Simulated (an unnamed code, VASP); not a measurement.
**One calculation of In3SbAs2, two programs**

The input INCAR:

```
SYSTEM = In3SbAs2
PREC = Accurate ; ENCUT = 500
EDIFF = 1E-6 ; ISMEAR = 0
SIGMA = 0.05 ; LREAL = .FALSE.
LASPH = .TRUE. ; NELM = 120
ALGO = Normal ; ISIF = 2
LWAVE = .FALSE. ; LCHARG = .FALSE.
GGA = PS ; NBANDS = 36
GGA_COMPAT = .FALSE.
```

Contents of KPOINTS:

```
Automatic mesh
0
G
  6 6 6
  0 0 0
```

Contents of POSCAR:

```
In3SbAs2
1.0
   -2.2137428123      6.6405999040      3.1259823306
    2.2137428123     -6.6405999040      3.1259823306
    2.2137428123      6.6405999040     -3.1259823306
As In Sb
2 3 1
Direct
    0.3324505953      0.0007186209      0.3317319743
    0.6689866466      0.0007186209      0.6682680257
    0.5645207671      0.7392722357      0.8252485314
    0.9140237043      0.7392722357      0.1747514686
    0.2720702246      0.7720702246      0.5000000000
   -0.0020519379     -0.0020519379      0.0000000000
```

Input for the unnamed code:

```yaml
crystal:
  lattice:
    - [-2.2137428123, 6.640599904, 3.1259823306]
    - [2.2137428123, -6.640599904, 3.1259823306]
    - [2.2137428123, 6.640599904, -3.1259823306]
  atoms:
    - { symbol: As, position: [0.3324505953, 0.0007186209, 0.3317319743] }
    - { symbol: In, position: [0.5645207671, 0.7392722357, 0.8252485314] }
    - { symbol: As, position: [0.6689866466, 0.0007186209, 0.6682680257] }
    - { symbol: In, position: [0.9140237043, 0.7392722357, 0.1747514686] }
    - { symbol: Sb, position: [-0.0020519379, -0.0020519379, 0.0] }
    - { symbol: In, position: [0.2720702246, 0.7720702246, 0.5] }
kpoints:
  mp_grid: { grid: [6, 6, 6] }
hamiltonian:
  xc: pbesol
scf:
  occupations: { method: gaussian, width: 0.05 }
  n_extra_bands: 5
output:
  forces: true
  stress: true
  eigenvalues: true
```

Alike in both runs: task single point; functional PBEsol; k mesh 6 × 6 × 6; occupations gaussian, width 0.05 eV; no spin polarisation.

```csv
,VASP,unnamed code
version,VASP 6.6.1,unnamed code
potentials or method,"VASP PAW PBE potentials, release 64 (As, In_d, Sb)",plane waves
plane-wave cutoff (eV),500,420
valence electrons in the cell,54,84
```

|  | VASP | unnamed code | unnamed code less VASP |
| --- | --- | --- | --- |
| pressure (GPa) | -0.6 | -0.7 | -0.06 |
| rms of the force components (eV/Å) | 0.006 | 0.004 | -0.0016 |

VASP's potentials were made for PBE, not for PBEsol. The functional is the same, so the differences come from potentials, cutoffs and numerics. VASP's potentials hold 54 valence electrons a cell and the unnamed code's 84, so a difference there can come from the potentials and not from the codes.

Spin-orbit coupling is off throughout.

Time and hardware:

|  | unnamed code | VASP |
| --- | --- | --- |
| wall time | 19 s | not given |
| run on | 4 threads | 1 core |
| processor | Arm Neoverse N1 | virtual AMD Turin |
| launch command | `dft run input.yaml --threads 4 --pin off --max-ram 4608MiB --backend cpu --events-out ev --progress --plain --runs-dir out` | `mpirun -np 1 vasp_std > vasp.out` |

Each run was timed once on a shared host, so it is rough. A run may also have computed things that aren't shown. The unnamed code was a development build. These times show the scale of the cost.
